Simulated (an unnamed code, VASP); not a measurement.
## TaN in VASP and in the unnamed code

```
Ta N
1.0
     0.00000   -2.20811   -2.20811
     0.00000    2.20811   -2.20811
     4.41622    0.00000    0.00000
Ta N
2 2
Cartesian
  -0.0604 0.0000 -2.2081
  2.2685 0.0000 0.0000
  2.0716 0.0000 -2.2081
  0.1365 0.0000 0.0000
```

Change from the starting cell: mode 1 frozen in at -0.137 Å and mode 2 at +0.000 Å (largest displacements).

Alike in both runs: task single point; functional PBE; k mesh 14 × 14 × 10; occupations gaussian, width 0.15 eV; no spin polarisation.

|  | VASP | unnamed code |
| --- | --- | --- |
| version | VASP 6.6.1 | unnamed code |
| potentials or method | VASP PAW PBE potentials, release 64 (Ta_sv_GW, N) | scalar-relativistic, plane waves, PAW |
| plane-wave cutoff (eV) | 700 | 520 |
| valence electrons in the cell | 36 | 36 |

```csv
,VASP,unnamed code,unnamed code less VASP
gap on the k mesh at the Fermi level (eV),none,none,-
pressure (GPa),0.5,0.4,-0.12
"traceless stress, the component that is largest in VASP (GPa)",9.45,9.42,-0.023
rms of the force components (eV/Å),0.573,0.566,-0.0070
```

Atom by atom the forces differ by 0.007 eV/Å (rms over components). A gap of «none» marks a metal or a gap that the smearing closes. With one functional, cell and mesh, what is left measures potentials, basis and numerics.

Spin-orbit coupling is off throughout.

Time and hardware:

|  | VASP | unnamed code |
| --- | --- | --- |
| wall time | not given | 12 s |
| run on | 1 core | 2 threads |
| processor | Intel Xeon Platinum 8488C (Sapphire Rapids) | Arm Neoverse N1 |
| launch command | `mpirun -np 1 vasp_std > vasp.out` | `dft run input.yaml --threads 2 --pin off --max-ram 4096MiB --backend cpu --events-out ev --progress --plain --runs-dir out` |

Each run was timed once on a shared host, so it is rough. A run may also have computed things that aren't shown. The unnamed code was a development build.
